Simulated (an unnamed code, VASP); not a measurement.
## Two plane-wave programs on Bi2Te

The input INCAR:

```
SYSTEM = Bi2Te
PREC = Accurate ; ENCUT = 600
EDIFF = 1E-6 ; ISMEAR = 0
SIGMA = 0.1 ; LREAL = .FALSE.
LASPH = .TRUE. ; NELM = 60
ALGO = Normal ; ISIF = 3
LWAVE = .FALSE. ; LCHARG = .FALSE.
GGA = PE ; IBRION = 2
NSW = 90 ; EDIFFG = -0.04
```

KPOINTS

```
Automatic mesh
0
G
  3 3 4
  0 0 0
```

POSCAR

```
Bi2Te
1.0
    7.1041537600      0.0000000000      0.0000000000
   -3.5520768800      6.1523776300      0.0000000000
    0.0000000000      0.0000000000      4.4107728300
Bi Te
4 2
Direct
    0.0000000000      0.0000000000      0.0000000000
    0.5000000000      0.0000000000      0.5000000000
    0.0000000000      0.5000000000      0.5000000000
    0.5000000000      0.5000000000      0.5000000000
    0.3333333300      0.6666666700      0.5000000000
    0.6666666700      0.3333333300      0.5000000000
```

Input for the unnamed code:

```yaml
crystal:
  lattice:
    - [7.10415376, 0.0, 0.0]
    - [-3.55207688, 6.15237763, 0.0]
    - [0.0, 0.0, 4.41077283]
  atoms:
    - { symbol: Bi, position: [0.0, 0.0, 0.0] }
    - { symbol: Bi, position: [0.5, 0.0, 0.5] }
    - { symbol: Bi, position: [0.0, 0.5, 0.5] }
    - { symbol: Bi, position: [0.5, 0.5, 0.5] }
    - { symbol: Te, position: [0.33333333, 0.66666667, 0.5] }
    - { symbol: Te, position: [0.66666667, 0.33333333, 0.5] }
basis:
  ecutwfc: 420
kpoints:
  mp_grid: { grid: [3, 3, 4] }
hamiltonian:
  xc: pbe
scf:
  occupations: { method: gaussian, width: 0.1 }
  lower_state_search: "off"
output:
  forces: true
  stress: true
  eigenvalues: true
relax:
  adjacent_minimum: "off"
  f_tol: 0.04
  max_steps: 70
  cell: { stress_tol: 0.4 }
```

Alike in both runs: task relaxation of cell and atoms; functional PBE; k mesh 3 × 3 × 4; occupations gaussian, width 0.1 eV; no spin polarisation.

|  | VASP | unnamed code |
| --- | --- | --- |
| version | VASP 6.6.1 | unnamed code |
| potentials or method | VASP PAW PBE potentials, release 64 (Bi_d, Te), cutoff 600 eV | scalar-relativistic, plane waves, PAW |
| valence electrons in the cell | 72 | 92 |

|  | VASP | unnamed code | unnamed code less VASP |
| --- | --- | --- | --- |
| gap on the k mesh at the Fermi level, each at its own relaxed structure (eV) | none | none | - |
| relaxed volume (Å³/atom) | 49.70 | 49.61 | -0.090 |
| relaxed length of the cell vector where the two differ most in proportion (Å) | 10.547 | 10.539 | -0.0077 |

A gap of «none» marks a metal or a gap that the smearing closes. VASP's potentials hold 72 valence electrons a cell and the unnamed code's 92, so a difference there can come from the potentials and not from the codes.

Spin-orbit coupling is off throughout. Noted on VASP's run: the volume moved by over 15 %.

How long it took:

- unnamed code: 146 s of wall time on 1 thread of an Arm Neoverse V1, started by `dft run input.yaml --threads 1 --pin off --max-ram 2560MiB --backend cpu --events-out ev --progress --plain --runs-dir out`.

Each time is that of a single run on a shared host, so it is rough. The unnamed code's time covers its whole relaxation, of 19 steps. The unnamed code was a development build.
